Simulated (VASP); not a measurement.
# ZrGa2S2 (I4/mmm) in VASP: relaxation of cell and atoms with PBE

Aim: the relaxation of cell and atoms of ZrGa2S2 with PBE.

Program: VASP 6.6.1. These are calculated values, not measurements. Logs are shortened: lines on timing, memory, paths and dates and some standing lists are left out, and cuts for length are marked.

**1. The cell of the first run**

Symmetry: I4/mmm, No. 139, tetragonal system. The conventional cell has a = 4.945 Å, b = 4.945 Å, c = 7.744 Å, α = 90.00°, β = 90.00°, γ = 90.00°. Zr (site symmetry 4/mmm) has 10 Ga at 2.70 to 3.69 Å and 8 S at 3.14 Å within 3.7 Å. Within 3.1 Å of Ga (site symmetry 4mm) lie 1 Ga at 2.35 Å and 4 S at 2.59 Å and 1 Zr at 2.70 Å. S (site symmetry -4m2) has 4 Ga at 2.59 Å and 4 Zr at 3.14 Å and 4 S at 3.50 Å within 3.5 Å.

The cell was generated, and may not be a known phase.

**2. Relaxation of cell and atoms, PBE, collinear spin**

File INCAR:

```
PREC = Accurate
ENCUT = 600
EDIFF = 1E-6
ISMEAR = 0
SIGMA = 0.1
LREAL = False
LASPH = True
NELM = 150
ALGO = Normal
ISIF = 3
LWAVE = False
LCHARG = False
ISPIN = 2
MAGMOM = 0.35 0 0 0 0
LORBIT = 11
LMAXMIX = 4
GGA = PE
IBRION = 2
NSW = 100
EDIFFG = -0.01
KPAR = 4
```

File KPOINTS:

```
Automatic mesh
0
Gamma
  10 10 10
```

File POSCAR:

```
ZrGa2S2
1.0
   -2.4724078578      2.4724078578      3.8722122323
    2.4724078578     -2.4724078578      3.8722122323
    2.4724078578      2.4724078578     -3.8722122323
Zr Ga S
1 2 2
Direct
    0.0000000000      0.0000000000      0.0000000000
    0.6518054242      0.6518054242      0.0000000000
    0.3481945758      0.3481945758      0.0000000000
    0.2500000000      0.7500000000      0.5000000000
    0.7500000000      0.2500000000      0.5000000000
```

Potentials or basis: VASP PAW PBE potentials, release 64 (Zr_sv, Ga_d, S).

Run with:

```sh
> cat potpaw_PBE.64/Zr_sv/POTCAR potpaw_PBE.64/Ga_d/POTCAR potpaw_PBE.64/S/POTCAR > POTCAR
> mpirun -np 4 vasp_std > vasp.out
```

OUTCAR:

```text
PREC = Accurate
   ENCUT = 600
   EDIFF = 1E-6
   ISMEAR = 0
   LREAL = False
   LASPH = True
   NELM = 150
   ISIF = 3
   ISPIN = 2
   LORBIT = 11
   GGA = PE
   IBRION = 2
   NSW = 100
   EDIFFG = -0.01

 ion  position               nearest neighbor table
   1  0.000  0.000  0.000-   2 2.70   3 2.70   5 3.14   4 3.14   5 3.14   4 3.14   4 3.14   5 3.14
                             4 3.14   5 3.14
   2  0.652  0.652  0.000-   3 2.35   5 2.59   4 2.59   4 2.59   5 2.59   1 2.70
   3  0.348  0.348  0.000-   2 2.35   4 2.59   5 2.59   4 2.59   5 2.59   1 2.70
   4  0.250  0.750  0.500-   3 2.59   2 2.59   3 2.59   2 2.59   1 3.14   1 3.14   1 3.14   1 3.14

   5  0.750  0.250  0.500-   3 2.59   2 2.59   3 2.59   2 2.59   1 3.14   1 3.14   1 3.14   1 3.14

  LATTYP: Found a body centered tetragonal cell.
 ALAT       =     4.9448157156
 C/A-ratio  =     1.5661704925

  Lattice vectors:

 A1 = (  -2.4724078578,   2.4724078578,   3.8722122323)
 A2 = (   2.4724078578,  -2.4724078578,   3.8722122323)
 A3 = (   2.4724078578,   2.4724078578,  -3.8722122323)

Analysis of symmetry for initial positions (statically):
=====================================================================
 Subroutine PRICEL returns:
 Original cell was already a primitive cell.

 Routine SETGRP: Setting up the symmetry group for a
 body centered tetragonal supercell.

 Subroutine GETGRP returns: Found 16 space group operations
 (whereof 16 operations were pure point group operations)
 out of a pool of 16 trial point group operations.

The static configuration has the point symmetry D_4h.

Analysis of symmetry for dynamics (positions and initial velocities):
=====================================================================
 Subroutine PRICEL returns:
 Original cell was already a primitive cell.

 Routine SETGRP: Setting up the symmetry group for a
 body centered tetragonal supercell.

 Subroutine GETGRP returns: Found 16 space group operations
 (whereof 16 operations were pure point group operations)
 out of a pool of 16 trial point group operations.

The dynamic configuration has the point symmetry D_4h.

Analysis of structural, dynamic, and magnetic symmetry:
=====================================================================
 Subroutine PRICEL returns:
 Original cell was already a primitive cell.

 Routine SETGRP: Setting up the symmetry group for a
 body centered tetragonal supercell.

 Subroutine GETGRP returns: Found 16 space group operations
 (whereof 16 operations were pure point group operations)
 out of a pool of 16 trial point group operations.

The overall configuration has the point symmetry D_4h.

 Subroutine INISYM returns: Found 16 space group operations
 (whereof 16 operations are pure point group operations),
 and found     1 'primitive' translations

----------------------------------------------------------------------------------------

                                     Primitive cell

  volume of cell :      94.6802

  direct lattice vectors                    reciprocal lattice vectors
    -2.472407858  2.472407858  3.872212232     0.000000000  0.202232006  0.129125154
     2.472407858 -2.472407858  3.872212232     0.202232006  0.000000000  0.129125154
     2.472407858  2.472407858 -3.872212232     0.202232006  0.202232006  0.000000000

  length of vectors
     5.217243410  5.217243410  5.217243410     0.239939762  0.239939762  0.285999245

  position of ions in fractional coordinates (direct lattice)
     0.000000000  0.000000000  0.000000000
     0.651805424  0.651805424  0.000000000
     0.348194576  0.348194576  0.000000000
     0.250000000  0.750000000  0.500000000
     0.750000000  0.250000000  0.500000000

  ion indices of the primitive-cell ions
   primitive index   ion index
                 1           1
                 2           2
                 3           3
                 4           4
                 5           5

----------------------------------------------------------------------------------------

 KPOINTS: Automatic mesh

Automatic generation of k-mesh.
 Grid dimensions read from file:
 generate k-points for:   10   10   10

 Generating k-lattice:

  Cartesian coordinates                     Fractional coordinates (reciprocal lattice)
     0.000000000  0.020223201  0.012912515     0.100000000  0.000000000  0.000000000
     0.020223201  0.000000000  0.012912515     0.000000000  0.100000000  0.000000000
     0.020223201  0.020223201  0.000000000     0.000000000  0.000000000  0.100000000

  Length of vectors
     0.023993976  0.023993976  0.028599925

  Shift w.r.t. Gamma in fractional coordinates (k-lattice)
     0.000000000  0.000000000  0.000000000

 Subroutine IBZKPT returns following result:
 ===========================================

 Found    102 irreducible k-points:

 Following reciprocal coordinates:
            Coordinates               Weight
  0.000000  0.000000  0.000000      1.000000
  0.100000  0.000000 -0.000000      8.000000
  0.200000  0.000000 -0.000000      8.000000
  0.300000  0.000000  0.000000      8.000000
  0.400000  0.000000 -0.000000      8.000000
  0.500000 -0.000000  0.000000      4.000000
[... 16 lines left out ...]
  0.300000  0.300000  0.000000      8.000000
  0.400000  0.300000 -0.000000     16.000000
 [... further k-points ...]
   k-points           NKPTS =    102   k-points in BZ     NKDIM =    102   number of bands    NBANDS=     30
   number of dos      NEDOS =    301   number of ions     NIONS =      5
   total plane-waves  NPLWV =  74088
   dimension x,y,z NGX =    42 NGY =   42 NGZ =   42
   dimension x,y,z NGXF=    84 NGYF=   84 NGZF=   84
   ions per type =               1   2   2
   NGX,Y,Z   is equivalent  to a cutoff of  13.38, 13.38, 13.38 a.u.
   NGXF,Y,Z  is equivalent  to a cutoff of  26.77, 26.77, 26.77 a.u.
 SYSTEM =  unknown system
   PREC   = accura    normal or accurate (medium, high low for compatibility)
   ISTART =      0    job   : 0-new  1-cont  2-samecut
   ICHARG =      2    charge: 1-file 2-atom 10-const
   ISPIN  =      2    spin polarized calculation?
   LNONCOLLINEAR =      F non collinear calculations
   LSORBIT =      F    spin-orbit coupling
   LASPH  =      T    aspherical Exc in radial PAW
   ENCUT  =  600.0 eV  44.10 Ry    6.64 a.u.  10.42 10.42 10.42*2*pi/ulx,y,z
   NELM   =    150;   NELMIN=  2; NELMDL= -5     # of ELM steps
   EDIFF  = 0.1E-05   stopping-criterion for ELM
   LREAL  =      F    real-space projection
   EDIFFG = -.1E-01   stopping-criterion for IOM
   NSW    =    100    number of steps for IOM
   IBRION =      2    ionic relax: 0-MD 1-quasi-New 2-CG
   NFREE  =      1    steps in history (QN), initial steepest desc. (CG)
   ISIF   =      3    stress and relaxation
   ISYM   =      2    0-nonsym 1-usesym 2-fastsym
   POTIM  = 0.5000    time-step for ionic-motion
   TEBEG  =    0.0;   TEEND  =   0.0 temperature during run
   PSTRESS=    0.0 pullay stress
   NELECT =      50.0000    total number of electrons
   NUPDOWN=      -1.0000    fix difference up-down
   EMIN   =  10.00;   EMAX   =-10.00  energy-range for DOS
   EFERMI =   0.00;   METHOD = LEGACY
   ISMEAR =     0;   SIGMA  =   0.10  broadening in eV -4-tet -1-fermi 0-gaus
   EFERMI_NEDOS =   21; number of points for ismear=-14 and -15
   IALGO  =     38    algorithm
   IMIX   =      4    mixing-type and parameters
     AMIX     =   0.40;   BMIX     =  1.00
     AMIX_MAG =   1.60;   BMIX_MAG =  1.00
  volume/ion in A,a.u.               =      18.94       127.79
  Fermi-wavevector in a.u.,A,eV,Ry     =   1.323260  2.500598 23.824017  1.751016
  Thomas-Fermi vector in A             =   2.452881
   LORBIT       =     11    0 simple, 1 ext, 2 COOP (PROOUT), +10 PAW based schemes
   GGA     = PE    functional components
   LHFCALC =     F    Hartree Fock is set to
   AEXX    =    0.0000 exact exchange contribution
   IVDW    =     0    specifies the selected vdW correction
   LEPSILON=     F    determine dielectric tensor
   LRPA    =     F    only Hartree local field effects (RPA)
 conjugate gradient relaxation of ions
 spin polarized calculation
 Gauss-broadening in eV      SIGMA  =   0.10
  energy-cutoff  :      600.00
  volume of cell :       94.68
 maximum number of plane-waves:      3179
 NGX is ok and might be reduce to    42

--------------------------------------- Ionic step        1  -------------------------------------------

 number of electron      49.9999996 magnetization       0.0065953

 number of electron      49.9999996 magnetization      -0.0067236

 Free energy of the ion-electron system (eV)
  ---------------------------------------------------
  ext. energy  EPLUGINS =         0.00000000
  ---------------------------------------------------
  free energy    TOTEN  =       -23.54841873 eV

  energy without entropy =      -23.53123026  energy(sigma->0) =      -23.53982449

------------------------ aborting loop because EDIFF is reached ----------------------------------------

  FORCE on cell =-STRESS in cart. coord.  units (eV):
  Direction    XX          YY          ZZ          XY          YZ          ZX
  --------------------------------------------------------------------------------------
  -------------------------------------------------------------------------------------
  Total        0.2579417      0.2579417     -0.0618254      0.0000000      0.0000000      0.0000000
  in kB        4.3648853      4.3648853     -1.0462078      0.0000000      0.0000000      0.0000000
  external PRESSURE =       2.5611876 kB  Pullay stress =       0.0000000 kB
[... 182 lines left out ...]
  energy  without entropy=      -23.5316403792  energy(sigma->0) =      -23.54050289

--------------------------------------- Ionic step        6  -------------------------------------------

 number of electron      49.9999992 magnetization       0.0000714

 Free energy of the ion-electron system (eV)
  ---------------------------------------------------
  ext. energy  EPLUGINS =         0.00000000
  ---------------------------------------------------
  free energy    TOTEN  =       -23.54937011 eV

  energy without entropy =      -23.53166858  energy(sigma->0) =      -23.54051935

 E-fermi :   7.4969     XC(G=0): -10.7745

 val. band max:        7.4959091829   @ k =   0.4000   0.3000  -0.0000
 cond. band min:       7.5134495912   @ k =  -0.3000   0.3000   0.2000
 fundamental gap:      0.0175404083
 Fermi energy:         7.4968932909

 spin component 1

 k-point     1 :       0.0000    0.0000    0.0000
  band No.  band energies     occupation
      1     -42.5600      1.00000
      2     -20.6092      1.00000
      3     -20.6092      1.00000
      4     -20.5183      1.00000
      5      -8.0647      1.00000
      6      -7.9679      1.00000
[... 781 lines left out ...]
     29       9.3925      0.00000
     30      10.1359      0.00000

 [... further k-points ...]

 spin component 2

 k-point     1 :       0.0000    0.0000    0.0000
  band No.  band energies     occupation
      1     -42.5600      1.00000
      2     -20.6092      1.00000
      3     -20.6092      1.00000
      4     -20.5183      1.00000
      5      -8.0647      1.00000
      6      -7.9679      1.00000
[... 815 lines left out ...]
  FREE ENERGIE OF THE ION-ELECTRON SYSTEM (eV)
  ---------------------------------------------------
  free  energy   TOTEN  =       -23.5493701140 eV

  energy  without entropy=      -23.5316685842  energy(sigma->0) =      -23.54051935

 reached required accuracy - stopping structural energy minimisation

 total charge

# of ion       s       p       d       tot
------------------------------------------
    1        2.110   5.929   1.632   9.671
    2        1.004   0.679  10.001  11.684
    3        1.004   0.679  10.001  11.684
    4        1.360   2.286   0.000   3.646
    5        1.360   2.286   0.000   3.646
--------------------------------------------------
tot          6.838  11.859  21.634  40.331

 magnetization (x)

# of ion       s       p       d       tot
------------------------------------------
    1        0.000   0.000   0.000   0.000
    2        0.000  -0.000   0.000   0.000
    3        0.000  -0.000   0.000   0.000
    4        0.000   0.000   0.000   0.000
    5        0.000   0.000   0.000   0.000
--------------------------------------------------
tot          0.000   0.000   0.000   0.000
```

Run time: 14 min. Hardware: 4 MPI ranks of Intel Xeon Platinum 8124M at 3.00GHz (Skylake/Cascade Lake), shared host; peak memory 0.73 GiB.

What came out:

```yaml
Free_energy: -23.5494 eV
Relaxed_volume: 19.04 Å³/atom
Relaxed_cell: a = 5.223 Å, b = 5.223 Å, c = 5.223 Å, α = 123.30°, β = 123.30°, γ = 84.37°
Space_group_after_relaxing_to_0.1_Å: I4/mmm (No. 139)
Energy_gained_by_relaxing: 0.2 meV/atom
Ionic_steps: 6
Pressure_after_relaxing: 0.0 GPa
Largest_force_after_relaxing: 0.008 eV/Å
Band_gap_on_the_k_mesh: zero (filled and empty bands overlap)
Net_moment: 0.00 μB per cell
Valence_electrons_inside_the_program's_atomic_spheres: Zr 9.67; Ga 11.68; S 3.65
```

Forces in eV/Å, atoms in the order of the input:
```
Zr   0.000  0.000  0.000
Ga   0.000  0.000  0.008
Ga   0.000  0.000 -0.008
S    0.000  0.000  0.000
S    0.000  0.000  0.000
```

Step by step:
```tsv
step	energy change (eV)	largest force (eV/Å)	pressure (GPa)	volume (Å³)
1	0.0000	0.0422	0.26	94.68
2	-0.0009	0.0276	0.03	95.10
3	-0.0009	0.0233	-0.03	95.21
4	-0.0009	0.0257	0.01	95.20
5	-0.0009	0.0082	-0.03	95.21
6	-0.0010	0.0084	-0.01	95.20
```

Final structure:
```
Zr Ga S
1.0
    -2.48003    2.48003    3.86976
     2.48003   -2.48003    3.86976
     2.48003    2.48003   -3.86976
Zr Ga S
1 2 2
Direct
  0.00000 0.00000 0.00000
  0.65222 0.65222 0.00000
  0.34778 0.34778 0.00000
  0.25000 0.75000 0.50000
  0.75000 0.25000 0.50000
```

Levels at points of the mesh, in eV from the Fermi level:
Spin up:
| k point | band 23 | band 24 | band 25 | band 26 | band 27 | band 28 |
| --- | --- | --- | --- | --- | --- | --- |
| (0.00, 0.00, 0.00) | -3.65 | -2.58 | -2.39 | -0.20 | 0.88 | 0.88 |
| (0.50, 0.00, 0.00) | -1.99 | -1.38 | -0.32 | 0.62 | 1.46 | 1.54 |
| (0.50, 0.50, 0.00) | -2.27 | -0.46 | 0.44 | 0.80 | 0.91 | 0.96 |
| (0.50, 0.50, 0.50) | -2.39 | -2.04 | -0.82 | 0.43 | 0.63 | 0.79 |
Spin down:
```
           k point  band 22  band 23  band 24  band 25  band 26  band 27  band 28  band 29
(0.00, 0.00, 0.00)    -3.65    -3.65    -2.58    -2.39    -0.20     0.88     0.88     2.02
(0.50, 0.00, 0.00)    -4.40    -1.99    -1.38    -0.32     0.62     1.46     1.54     1.77
(0.50, 0.50, 0.00)    -2.75    -2.27    -0.46     0.44     0.80     0.91     0.96     1.38
(0.50, 0.50, 0.50)    -3.55    -2.39    -2.04    -0.82     0.43     0.63     0.79     0.79
```
